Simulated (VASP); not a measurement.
# S (Fd-3m) in VASP: electric field gradients with r2SCAN

Aim: the electric field gradients of S with r2SCAN.

Everything below comes from runs of VASP 6.6.1. Logs are shortened: lines on timing, memory, paths and dates and some standing lists are left out, and cuts for length are marked.

**1. The cell of the first run**

It takes space group Fd-3m (No. 227, cubic). Conventional cell: a = 5.868 Å, b = 5.868 Å, c = 5.868 Å, α = 90.00°, β = 90.00°, γ = 90.00°. S (site symmetry -43m) has 4 S at 2.54 Å within 3.4 Å.

This isn't the form of S at room conditions, which is orthorhombic, of S8 rings.

**2. Electric field gradients, r2SCAN (25.26 Å³/atom)**

POSCAR reads:

```
S
1.0
    0.0000000000      2.9342090381      2.9342090381
    2.9342090381      0.0000000000      2.9342090381
    2.9342090381      2.9342090381      0.0000000000
S
2
Direct
    0.0000000000      0.0000000000      0.0000000000
    0.2500000000      0.2500000000      0.2500000000
```

INCAR.step1 reads:

```
SYSTEM = S
  PREC = Accurate
  ENCUT = 440
  ISMEAR = -1
  SIGMA = 0.05
  LREAL = .FALSE.
  LASPH = .TRUE.
  NELM = 120
  NBANDS = 13
  GGA = PE
  ALGO = Normal
  EDIFF = 1E-5
  LWAVE = .TRUE.
  LCHARG = .FALSE.
  GGA_COMPAT = .FALSE.
```

INCAR.step2 reads:

```
SYSTEM = S
  PREC = Accurate
  ENCUT = 440
  EDIFF = 1E-8
  ISMEAR = -1
  SIGMA = 0.05
  LREAL = .FALSE.
  LASPH = .TRUE.
  NELM = 120
  ALGO = Normal
  ISIF = 2
  LWAVE = .FALSE.
  LCHARG = .FALSE.
  METAGGA = R2SCAN
  LMIXTAU = .TRUE.
  LEFG = .TRUE.
  NBANDS = 13
  ISTART = 1
  GGA_COMPAT = .FALSE.
```

KPOINTS reads:

```
regular mesh
0
G
  12 12 12
  0 0 0
```

Potentials or basis: VASP PAW PBE potentials, release 64 (S).

On the command line:

```console
cat potpaw_PBE.64/S/POTCAR > POTCAR
cp INCAR.step1 INCAR
mpirun -np 1 vasp_std > vasp.out
cp INCAR.step2 INCAR
mpirun -np 1 vasp_std > vasp.out
```

OUTCAR:

```text
SYSTEM = S
   PREC = Accurate
   ENCUT = 440
   EDIFF = 1E-8
   ISMEAR = -1
   LREAL = .FALSE.
   LASPH = .TRUE.
   NELM = 120
   ISIF = 2
   METAGGA = R2SCAN
   ISTART = 1

 ion  position               nearest neighbor table
   1  0.000  0.000  0.000-   2 2.54   2 2.54   2 2.54   2 2.54
   2  0.250  0.250  0.250-   1 2.54   1 2.54   1 2.54   1 2.54

  LATTYP: Found a face centered cubic cell.
 ALAT       =     5.8684180762

  Lattice vectors:

 A1 = (   0.0000000000,   2.9342090381,   2.9342090381)
 A2 = (   2.9342090381,   0.0000000000,   2.9342090381)
 A3 = (   2.9342090381,   2.9342090381,   0.0000000000)

Analysis of symmetry for initial positions (statically):
=====================================================================
 Subroutine PRICEL returns:
 Original cell was already a primitive cell.

 Routine SETGRP: Setting up the symmetry group for a
 face centered cubic supercell.

 Subroutine GETGRP returns: Found 48 space group operations
 (whereof 24 operations were pure point group operations)
 out of a pool of 48 trial point group operations.

The static configuration has the point symmetry T_d .
 The point group associated with its full space group is O_h .

Analysis of symmetry for dynamics (positions and initial velocities):
=====================================================================
 Subroutine PRICEL returns:
 Original cell was already a primitive cell.

 Routine SETGRP: Setting up the symmetry group for a
 face centered cubic supercell.

 Subroutine GETGRP returns: Found 48 space group operations
 (whereof 24 operations were pure point group operations)
 out of a pool of 48 trial point group operations.

The dynamic configuration has the point symmetry T_d .
 The point group associated with its full space group is O_h .

 Subroutine INISYM returns: Found 48 space group operations
 (whereof 24 operations are pure point group operations),
 and found     1 'primitive' translations

----------------------------------------------------------------------------------------

                                     Primitive cell

  volume of cell :      50.5246

  direct lattice vectors                    reciprocal lattice vectors
     0.000000000  2.934209038  2.934209038    -0.170403674  0.170403674  0.170403674
[... 137 lines left out ...]
 fundamental gap:      0.0631769780
 Fermi energy:         2.8835963629

 k-point     1 :       0.0000    0.0000    0.0000
  band No.  band energies     occupation
      1     -13.3555      2.00000
      2      -6.7426      2.00000
      3      -1.0158      2.00000
      4      -1.0158      2.00000
      5      -1.0158      2.00000
      6       1.9785      2.00000
      7       1.9785      2.00000
      8       1.9785      2.00000
      9       8.7593      0.00000
     10      11.3046      0.00000
     11      11.3046      0.00000
     12      13.9018      0.00000
     13      13.9018      0.00000
[... 354 lines left out ...]
  band No.  band energies     occupation
      1     -11.9378      2.00000
      2      -9.5992      2.00000
      3      -2.7617      2.00000
      4      -1.9499      2.00000
      5      -0.1598      2.00000
      6       3.0155      0.13336
      7       3.5304      0.00000
      8       4.5829      0.00000
      9       9.6863      0.00000
     10      11.2439      0.00000
     11      11.2555      0.00000
     12      13.3146      0.00000
     13      14.6969      0.00000

 [... further k-points ...]

------------------------ aborting loop because EDIFF is reached ----------------------------------------

  FORCE on cell =-STRESS in cart. coord.  units (eV):
  Direction    XX          YY          ZZ          XY          YZ          ZX
  --------------------------------------------------------------------------------------
  -------------------------------------------------------------------------------------
  Total       -0.7941114     -0.7941114     -0.7941114      0.0000000      0.0000000      0.0000000
  in kB      -25.1819207    -25.1819207    -25.1819207      0.0000000      0.0000000      0.0000000
  external PRESSURE =     -25.1819207 kB  Pullay stress =       0.0000000 kB

 VOLUME and BASIS-vectors are now :
 -----------------------------------------------------------------------------
  energy-cutoff  :      440.00
  volume of cell :       50.52
      direct lattice vectors                 reciprocal lattice vectors
     0.000000000  2.934209038  2.934209038    -0.170403674  0.170403674  0.170403674
     2.934209038  0.000000000  2.934209038     0.170403674 -0.170403674  0.170403674
     2.934209038  2.934209038  0.000000000     0.170403674  0.170403674 -0.170403674

 POSITION                                       TOTAL-FORCE (eV/Angst)
 -----------------------------------------------------------------------------------
      0.00000      0.00000      0.00000        -0.000000     -0.000000     -0.000000
      1.46710      1.46710      1.46710         0.000000      0.000000      0.000000
 -----------------------------------------------------------------------------------
    total drift:                                0.000000     -0.000000      0.000000

  FREE ENERGIE OF THE ION-ELECTRON SYSTEM (eV)
  ---------------------------------------------------
  free  energy   TOTEN  =       -13.7096020712 eV

  energy  without entropy=      -13.6937474222  energy(sigma->0) =      -13.70167475

 Electric field gradients (V/A^2)
---------------------------------------------------------------------
 ion       V_xx      V_yy      V_zz      V_xy      V_xz      V_yz
---------------------------------------------------------------------
   1       0.000    -0.000     0.000    -0.000    -0.000    -0.000
   2       0.000    -0.000     0.000    -0.000    -0.000    -0.000
---------------------------------------------------------------------

 Electric field gradients after diagonalization (V/A^2)
 (convention: |V_zz| > |V_xx| > |V_yy|)
----------------------------------------------------------------------
 ion       V_xx      V_yy      V_zz     asymmetry (V_yy - V_xx)/ V_zz
----------------------------------------------------------------------
   1       0.000     0.000    -0.000       0.000
   2       0.000     0.000    -0.000       0.000
----------------------------------------------------------------------

           NMR quadrupolar parameters

 Cq : quadrupolar parameter    Cq=e*Q*V_zz/h
 eta: asymmetry parameters     (V_yy - V_xx)/ V_zz
 Q  : nuclear electric quadrupole moment in mb (millibarn)
----------------------------------------------------------------------
 ion       Cq(MHz)       eta       Q (mb)
----------------------------------------------------------------------
   1      -0.000       0.000       1.000
   2      -0.000       0.000       1.000
----------------------------------------------------------------------
```

It took 4.4 min on 1 thread of Intel Xeon 8481C, shared host; peak memory 0.17 GiB.

Results:

```
Free energy                             : -13.7096 eV
Pressure                                : -2.5 GPa
Band gap on the k mesh                  : zero (bands 6 and 7 overlap by 1.17 eV)
Largest electric field gradient by atom : under 0.05 V/Å² on every atom
```

Caveat: the PAW data sets were made with another functional, which shifts forces and pressure a little.

The gap in the log of VASP goes by the Fermi energy; the results here count the filled bands.